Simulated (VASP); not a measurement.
Wanted: the native input for a VASP 6.6.1 run.

```
Task                   : single point
Functional             : BLYP
Potentials or basis    : VASP PAW PBE potentials, release 64 (Fe)
Cutoff                 : 520 eV
k mesh                 : 9 × 9 × 13
Occupations            : fermi-dirac, width 0.1 eV
Spin                   : no spin polarisation
Dipole correction      : no
Further INCAR settings : ALGO = Normal; EDIFF = 1e-06; NBANDS = 19
```

The structure of Fe lies in POSCAR:

```
Fe
1.0
    3.9061338469      0.0000000000      0.0000000000
   -1.9530669234      3.3828111420      0.0000000000
    0.0000000000      0.0000000000      2.4640600602
Fe
3
Direct
    1.0000000000      0.0000000000      0.0000000000
    0.3333333333      0.6666666667      0.5000000000
    0.6666666667      0.3333333333      0.5000000000
```

This isn't the form of Fe at room conditions, which is bcc.

These files were run (other wordings do the same):

INCAR

```
AGGAC = 1.0
AGGAX = 1.0
ALDAC = 0.0
ALDAX = 1.0
ALGO = Normal
EDIFF = 1E-6
ENCUT = 520
GGA = B5
ISIF = 2
ISMEAR = -1
LASPH = T
LCHARG = F
LREAL = F
LWAVE = F
NBANDS = 19
NELM = 100
PREC = Accurate
SIGMA = 0.1
```

KPOINTS

```
k-points
0
Gamma
  9 9 13
```

Potentials or basis: VASP PAW PBE potentials, release 64 (Fe).

Run with:

```bash
$ cat potpaw_PBE.64/Fe/POTCAR > POTCAR
$ mpirun -np 1 vasp_std > vasp.out
```

Results of the run:

```json
{"Pressure": "0.2 GPa", "Band gap on the k mesh": "zero (bands 12 and 13 overlap by 1.34 eV)"}
```

Caveat: the PAW data sets were made with another functional, which shifts forces and pressure a little; the run has no spin polarisation.

Run time: 110 s on 1 thread of Intel Xeon 8259CL (shared host), peak memory 0.17 GiB.
